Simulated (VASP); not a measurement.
**LaB6: single point with r2SCAN**

The system is LaB6.

```
La B
1.0
     4.15460    0.00000    0.00000
     0.00000    4.15460    0.00000
     0.00000    0.00000    4.15460
La B
1 6
Direct
  0.00000 0.00000 0.00000
  0.50000 0.50000 0.20700
  0.50000 0.50000 0.79300
  0.20700 0.50000 0.50000
  0.79300 0.50000 0.50000
  0.50000 0.20700 0.50000
  0.50000 0.79300 0.50000
```

```json
{
  "Program": "VASP 6.6.1",
  "Task": "single point",
  "Functional": "r2SCAN",
  "Potentials or basis": "VASP PAW PBE potentials, release 64 (La, B)",
  "Cutoff": "550 eV",
  "k mesh": "6 × 6 × 6",
  "Occupations": "methfessel-paxton, width 0.0104 eV",
  "Spin": "no spin polarisation"
}
```

* Pressure: 1.9 GPa
* Largest force: 1.866 eV/Å
* Band gap on the k mesh: zero (an odd number of electrons rules out a gap without spin polarisation)

Forces on the atoms (eV/Å):
```
La   0.000  0.000  0.000
B    0.000  0.000 -1.866
B    0.000  0.000  1.866
B   -1.866  0.000  0.000
B    1.866  0.000  0.000
B    0.000 -1.866  0.000
B    0.000  1.866  0.000
```

Levels at points of the mesh, in eV from the Fermi level:
```tsv
k point	band 11	band 12	band 13	band 14	band 15	band 16	band 17	band 18
(0.00, 0.00, 0.00)	-7.33	-2.41	-2.41	-2.41	0.32	0.32	0.32	1.60
(0.50, 0.00, 0.00)	-3.95	-3.95	-3.41	-2.52	-2.04	1.53	1.57	1.57
(0.50, 0.50, 0.00)	-4.91	-4.91	-3.11	-3.11	1.09	1.09	2.04	2.07
(0.50, 0.50, 0.50)	-5.22	-2.70	-2.70	-2.70	1.34	1.86	1.86	1.86
```

Run time: 2.6 min on 1 thread of Intel Xeon 8481C (shared host), peak memory 0.21 GiB.

Caveat: the PAW data sets were made with another functional, which shifts forces and pressure a little; spin-orbit coupling is left out, which moves the levels of the heavy elements; an odd number of electrons without spin polarisation forces a metal; a magnetic or distorted state may lie lower.
